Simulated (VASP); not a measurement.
A run of VASP 6.6.1 is set up as follows.

The input INCAR:

```
PREC = Accurate
ENCUT = 520
EDIFF = 1E-6
ISMEAR = 0
SIGMA = 0.15
LREAL = False
LASPH = True
NELM = 100
ALGO = Fast
ISIF = 2
LWAVE = False
LCHARG = True
GGA = PE
LELF = True
LVHAR = True
NBANDS = 12
```

Contents of KPOINTS:

```
regular mesh
0
Gamma
  20 20 20
```

The input POSCAR:

```
Ag
1.0
    0.0000000000      2.0431000000      1.9409450000
    2.0431000000      0.0000000000      1.9409450000
    2.0431000000      2.0431000000      0.0000000000
Ag
1
Direct
    0.0000000000      0.0000000000      0.0000000000
```

Potentials or basis: VASP PAW PBE potentials, release 64 (Ag).

Command:

```console
$ cat potpaw_PBE.64/Ag/POTCAR > POTCAR
$ mpirun -np 1 vasp_std > vasp.out
```

(1) What does it give for the band gap on the k mesh?

(2) Predict the pressure.

Answers

(1) zero (an odd number of electrons rules out a gap without spin polarisation).

(2) 11.5 GPa.

Caveat: the cell differs from its parent crystal (strain +0.000 along x and y, -0.050 along z); the cell stands under pressure.

Run time: the PBE single point behind this took 2.3 min of wall time on one MPI rank of Intel Xeon Platinum 8375C (Ice Lake). The host was shared, so the time is rough.
